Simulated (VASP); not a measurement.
# Fe (Fm-3m) in VASP: notebook

Runs on Fe. Level: PBE. Tasks: electric field gradients.

Everything below comes from runs of VASP 6.6.1. Logs are shortened: lines on timing, memory, paths and dates and some standing lists are left out, and cuts for length are marked.

### 1 The cell of the first run

The structure is cubic, space group Fm-3m (No. 225). Conventional cell: a = 3.412 Å, b = 3.412 Å, c = 3.412 Å, α = 90.00°, β = 90.00°, γ = 90.00°. Fe (site symmetry m-3m) has 12 Fe at 2.41 Å within 3.2 Å.

### 2 Electric field gradients, PBE, collinear spin, ferromagnetic start (volume scaled by 0.9405)

The input, INCAR:

```
  ALGO = Normal
  EDIFF = 1E-8
  ENCUT = 520
  GGA = PE
  ISIF = 2
  ISMEAR = -1
  ISPIN = 2
  LASPH = T
  LCHARG = F
  LEFG = T
  LMAXMIX = 4
  LORBIT = 11
  LREAL = F
  LWAVE = F
  MAGMOM = 3
  NBANDS = 14
  NELM = 150
  PREC = Accurate
  SIGMA = 0.05
```

The input, KPOINTS:

```
k-points
0
Gamma
  18 18 18
```

The input, POSCAR:

```
Fe
1.0
    0.0000000000      1.7060758964      1.7060758964
    1.7060758964      0.0000000000      1.7060758964
    1.7060758964      1.7060758964      0.0000000000
Fe
1
Direct
    0.0000000000      0.0000000000      0.0000000000
```

Potentials or basis: VASP PAW PBE potentials, release 64 (Fe).

Launch:

```bash
> cat potpaw_PBE.64/Fe/POTCAR > POTCAR
> mpirun -np 1 vasp_std > vasp.out
```

OUTCAR:

```text
EDIFF = 1E-8
   ENCUT = 520
   GGA = PE
   ISIF = 2
   ISMEAR = -1
   ISPIN = 2
   LASPH = T
   LORBIT = 11
   LREAL = F
   NELM = 150
   PREC = Accurate

 ion  position               nearest neighbor table
   1  0.000  0.000  0.000-

  LATTYP: Found a face centered cubic cell.
 ALAT       =     3.4121517928

  Lattice vectors:

 A1 = (   0.0000000000,   1.7060758964,   1.7060758964)
 A2 = (   1.7060758964,   0.0000000000,   1.7060758964)
 A3 = (   1.7060758964,   1.7060758964,   0.0000000000)

Analysis of symmetry for initial positions (statically):
=====================================================================
 Subroutine PRICEL returns:
 Original cell was already a primitive cell.

 Routine SETGRP: Setting up the symmetry group for a
 face centered cubic supercell.

 Subroutine GETGRP returns: Found 48 space group operations
 (whereof 48 operations were pure point group operations)
 out of a pool of 48 trial point group operations.

The static configuration has the point symmetry O_h .

Analysis of symmetry for dynamics (positions and initial velocities):
=====================================================================
 Subroutine PRICEL returns:
 Original cell was already a primitive cell.

 Routine SETGRP: Setting up the symmetry group for a
 face centered cubic supercell.

 Subroutine GETGRP returns: Found 48 space group operations
 (whereof 48 operations were pure point group operations)
 out of a pool of 48 trial point group operations.

The dynamic configuration has the point symmetry O_h .

Analysis of structural, dynamic, and magnetic symmetry:
=====================================================================
 Subroutine PRICEL returns:
 Original cell was already a primitive cell.

 Routine SETGRP: Setting up the symmetry group for a
 face centered cubic supercell.

 Subroutine GETGRP returns: Found 48 space group operations
 (whereof 48 operations were pure point group operations)
 out of a pool of 48 trial point group operations.

The overall configuration has the point symmetry O_h .

 Subroutine INISYM returns: Found 48 space group operations
 (whereof 48 operations are pure point group operations),
 and found     1 'primitive' translations

[... 557 lines left out ...]
 [... further k-points ...]

 spin component 2

 k-point     1 :       0.0000    0.0000    0.0000
  band No.  band energies     occupation
      1      -1.8120      1.00000
      2       5.7241      1.00000
      3       5.7242      1.00000
      4       5.7242      1.00000
      5       7.7086      0.00008
      6       7.7087      0.00008
      7      30.6720      0.00000
      8      36.5637      0.00000
      9      36.5637      0.00000
     10      36.5637      0.00000
     11      40.2985      0.00000
     12      40.2985      0.00000
     13      40.2985      0.00000
     14      41.5007      0.00000
[... 379 lines left out ...]
      3       6.0856      1.00000
      4       6.1609      1.00000
      5       7.4845      0.00714
      6       7.9787      0.00000
      7      24.5438      0.00000
      8      30.4581      0.00000
      9      34.4359      0.00000
     10      37.1931      0.00000
     11      39.1086      0.00000
     12      39.5364      0.00000
     13      43.7274      0.00000
     14      46.4981      0.00000

 [... further k-points ...]

------------------------ aborting loop because EDIFF is reached ----------------------------------------

  FORCE on cell =-STRESS in cart. coord.  units (eV):
  Direction    XX          YY          ZZ          XY          YZ          ZX
  --------------------------------------------------------------------------------------
  -------------------------------------------------------------------------------------
  Total        0.8627560      0.8627560      0.8627560     -0.0000000      0.0000000      0.0000000
  in kB      139.1789423    139.1789423    139.1789423     -0.0000000      0.0000000      0.0000000
  external PRESSURE =     139.1789423 kB  Pullay stress =       0.0000000 kB

 VOLUME and BASIS-vectors are now :
 -----------------------------------------------------------------------------
  energy-cutoff  :      520.00
  volume of cell :        9.93
      direct lattice vectors                 reciprocal lattice vectors
     0.000000000  1.706075896  1.706075896    -0.293070198  0.293070198  0.293070198
     1.706075896  0.000000000  1.706075896     0.293070198 -0.293070198  0.293070198
     1.706075896  1.706075896  0.000000000     0.293070198  0.293070198 -0.293070198

 POSITION                                       TOTAL-FORCE (eV/Angst)
 -----------------------------------------------------------------------------------
      0.00000      0.00000      0.00000         0.000000      0.000000      0.000000
 -----------------------------------------------------------------------------------
    total drift:                                0.000000      0.000000      0.000000

  FREE ENERGIE OF THE ION-ELECTRON SYSTEM (eV)
  ---------------------------------------------------
  free  energy   TOTEN  =        -8.0763020909 eV

  energy  without entropy=       -8.0633452912  energy(sigma->0) =       -8.06982369

 Electric field gradients (V/A^2)
---------------------------------------------------------------------
 ion       V_xx      V_yy      V_zz      V_xy      V_xz      V_yz
---------------------------------------------------------------------
   1      -0.000     0.000    -0.000     0.001     0.001     0.001
---------------------------------------------------------------------

 Electric field gradients after diagonalization (V/A^2)
 (convention: |V_zz| > |V_xx| > |V_yy|)
----------------------------------------------------------------------
 ion       V_xx      V_yy      V_zz     asymmetry (V_yy - V_xx)/ V_zz
----------------------------------------------------------------------
   1      -0.001    -0.001     0.002       0.000
----------------------------------------------------------------------

           NMR quadrupolar parameters

 Cq : quadrupolar parameter    Cq=e*Q*V_zz/h
 eta: asymmetry parameters     (V_yy - V_xx)/ V_zz
 Q  : nuclear electric quadrupole moment in mb (millibarn)
----------------------------------------------------------------------
 ion       Cq(MHz)       eta       Q (mb)
----------------------------------------------------------------------
   1       0.000       0.000       1.000
----------------------------------------------------------------------

 total charge

# of ion       s       p       d       tot
------------------------------------------
    1        0.552   0.665   6.362   7.579

 magnetization (x)

# of ion       s       p       d       tot
------------------------------------------
    1       -0.004  -0.012   0.736   0.720
```

OSZICAR:

```text
N       E                     dE             d eps       ncg     rms          rms(c)
DAV:   1     0.214386662192E+02    0.21439E+02   -0.38188E+03 12062   0.726E+02
DAV:   2    -0.795672662194E+01   -0.29395E+02   -0.27210E+02 12132   0.130E+02
DAV:   3    -0.877396812253E+01   -0.81724E+00   -0.80794E+00 13140   0.223E+01
DAV:   4    -0.877634643560E+01   -0.23783E-02   -0.23781E-02 12978   0.110E+00
DAV:   5    -0.877635585993E+01   -0.94243E-05   -0.94252E-05 13272   0.695E-02    0.142E+01
DAV:   6    -0.812847987986E+01    0.64788E+00   -0.86255E+00 14166   0.349E+01    0.202E+00
DAV:   7    -0.809067045162E+01    0.37809E-01   -0.23462E-01 12996   0.547E+00    0.171E+00
DAV:   8    -0.808175477861E+01    0.89157E-02   -0.70010E-03 14316   0.643E-01    0.630E-01
DAV:   9    -0.807671401699E+01    0.50408E-02   -0.59594E-03 13458   0.472E-01    0.296E-01
DAV:  10    -0.807612390268E+01    0.59011E-03   -0.17732E-03 13986   0.316E-01    0.164E-01
DAV:  11    -0.807625743465E+01   -0.13353E-03   -0.65594E-04 14748   0.196E-01    0.846E-02
DAV:  12    -0.807628007558E+01   -0.22641E-04   -0.69005E-05 14832   0.581E-02    0.293E-02
DAV:  13    -0.807629074867E+01   -0.10673E-04   -0.78971E-06 14098   0.207E-02    0.298E-02
DAV:  14    -0.807629812727E+01   -0.73786E-05   -0.21507E-05 14488   0.388E-02    0.126E-02
DAV:  15    -0.807630195924E+01   -0.38320E-05   -0.34697E-05 14182   0.433E-02    0.185E-03
DAV:  16    -0.807630207542E+01   -0.11618E-06   -0.99368E-07 15888   0.729E-03    0.124E-03
DAV:  17    -0.807630209603E+01   -0.20617E-07   -0.50189E-08 12566   0.186E-03    0.446E-04
DAV:  18    -0.807630209091E+01    0.51231E-08   -0.24606E-08  7860   0.126E-03
   1 F= -.80763021E+01 E0= -.80698237E+01  d E =-.129568E-01  mag=     0.7317
```

Wall time 53 s (1 thread of Intel Xeon Platinum 8124M at 3.00GHz (Skylake/Cascade Lake), shared host); peak memory 0.16 GiB.

Results:

```yaml
Free_energy: -8.0763 eV
Pressure: 13.9 GPa
Net_moment: 0.73 μB per cell
Site_moments: Fe +0.72 μB
Valence_electrons_inside_the_program's_atomic_spheres: Fe 7.58
```

Levels at points of the mesh, in eV from the Fermi level:
Spin up:
| k point | band 1 | band 2 | band 3 | band 4 | band 5 | band 6 | band 7 | band 8 |
| --- | --- | --- | --- | --- | --- | --- | --- | --- |
| (0.00, 0.00, 0.00) | -9.14 | -1.99 | -1.99 | -1.99 | -0.69 | -0.69 | 23.54 | 29.11 |
| (0.50, 0.00, 0.00) | -5.23 | -2.26 | -2.26 | 0.07 | 0.60 | 0.60 | 8.39 | 22.08 |
| (0.50, 0.50, 0.00) | -5.57 | -4.63 | 0.36 | 1.01 | 1.01 | 3.22 | 11.72 | 16.42 |
Spin down:
```tsv
k point	band 1	band 2	band 3	band 4	band 5	band 6	band 7	band 8
(0.00, 0.00, 0.00)	-9.05	-1.51	-1.51	-1.51	0.47	0.47	23.43	29.33
(0.50, 0.00, 0.00)	-4.94	-1.45	-1.45	0.15	1.42	1.42	8.77	21.99
(0.50, 0.50, 0.00)	-4.87	-4.25	1.56	1.56	1.59	3.31	12.33	16.60
```

Caveat: without QUAD_EFG the Cq values of the log hold for a quadrupole moment of 1 mb, not for the nuclei.

### 3 Electric field gradients, PBE, collinear spin, ferromagnetic start (volume scaled by 0.98)

The input, INCAR:

```
SYSTEM = Fe
ALGO = Normal
EDIFF = 1E-8
ENCUT = 520
GGA = PE
ISIF = 2
ISMEAR = -1
ISPIN = 2
LASPH = .True.
LCHARG = .False.
LEFG = .True.
LMAXMIX = 4
LORBIT = 11
LREAL = .False.
LWAVE = .False.
MAGMOM = 3
NBANDS = 14
NELM = 150
PREC = Accurate
SIGMA = 0.05
```

The input, KPOINTS:

```
k-points
0
Gamma
  18 18 18
  0 0 0
```

The input, POSCAR:

```
Fe
1.0
    0.0000000000      1.7296335702      1.7296335702
    1.7296335702      0.0000000000      1.7296335702
    1.7296335702      1.7296335702      0.0000000000
Fe
1
Direct
    0.0000000000      0.0000000000      0.0000000000
```

Potentials or basis: VASP PAW PBE potentials, release 64 (Fe).

Launch:

```bash
> cat potpaw_PBE.64/Fe/POTCAR > POTCAR
> mpirun -np 1 vasp_std > vasp.out
```

OUTCAR:

```text
SYSTEM = Fe
   EDIFF = 1E-8
   ENCUT = 520
   GGA = PE
   ISIF = 2
   ISMEAR = -1
   ISPIN = 2
   LASPH = .True.
   LORBIT = 11
   LREAL = .False.
   NELM = 150
   PREC = Accurate

 ion  position               nearest neighbor table
   1  0.000  0.000  0.000-

  LATTYP: Found a face centered cubic cell.
 ALAT       =     3.4592671404

  Lattice vectors:

 A1 = (   0.0000000000,   1.7296335702,   1.7296335702)
 A2 = (   1.7296335702,   0.0000000000,   1.7296335702)
 A3 = (   1.7296335702,   1.7296335702,   0.0000000000)

[... 1046 lines left out ...]

 Electric field gradients (V/A^2)
---------------------------------------------------------------------
 ion       V_xx      V_yy      V_zz      V_xy      V_xz      V_yz
---------------------------------------------------------------------
   1       0.000    -0.000     0.000     0.001     0.001     0.001
---------------------------------------------------------------------

 Electric field gradients after diagonalization (V/A^2)
 (convention: |V_zz| > |V_xx| > |V_yy|)
----------------------------------------------------------------------
 ion       V_xx      V_yy      V_zz     asymmetry (V_yy - V_xx)/ V_zz
----------------------------------------------------------------------
   1      -0.001    -0.001     0.002       0.000
----------------------------------------------------------------------

           NMR quadrupolar parameters

 Cq : quadrupolar parameter    Cq=e*Q*V_zz/h
 eta: asymmetry parameters     (V_yy - V_xx)/ V_zz
 Q  : nuclear electric quadrupole moment in mb (millibarn)
----------------------------------------------------------------------
 ion       Cq(MHz)       eta       Q (mb)
----------------------------------------------------------------------
   1       0.000       0.000       1.000
----------------------------------------------------------------------

 total charge

# of ion       s       p       d       tot
------------------------------------------
    1        0.531   0.624   6.318   7.473

 magnetization (x)

# of ion       s       p       d       tot
------------------------------------------
    1       -0.005  -0.018   0.969   0.946
```

Run time: 53 s. Hardware: 1 thread of Intel Xeon Platinum 8124M at 3.00GHz (Skylake/Cascade Lake), shared host; peak memory 0.16 GiB.

What came out:

```
Free energy                                           : -8.0993 eV
Pressure                                              : 4.1 GPa
Net moment                                            : 0.96 μB per cell
Site moments                                          : Fe +0.95 μB
Valence electrons inside the program's atomic spheres : Fe 7.47
```

Levels at points of the mesh, in eV from the Fermi level:
Spin up:
```tsv
k point	band 2	band 3	band 4	band 5	band 6	band 7
(0.00, 0.00, 0.00)	-1.98	-1.98	-1.98	-0.85	-0.85	23.19
(0.50, 0.00, 0.00)	-2.28	-2.28	0.04	0.42	0.42	7.91
(0.50, 0.50, 0.00)	-4.45	0.14	0.83	0.83	3.07	11.17
```
Spin down:
```csv
k point,band 2,band 3,band 4,band 5,band 6,band 7
"(0.00, 0.00, 0.00)",-1.33,-1.33,-1.33,0.65,0.65,23.04
"(0.50, 0.00, 0.00)",-1.22,-1.22,0.13,1.49,1.49,8.41
"(0.50, 0.50, 0.00)",-3.95,1.58,1.58,1.71,3.17,11.93
```

Caveat: without QUAD_EFG the Cq values of the log hold for a quadrupole moment of 1 mb, not for the nuclei.

[end of part 1 of 3]
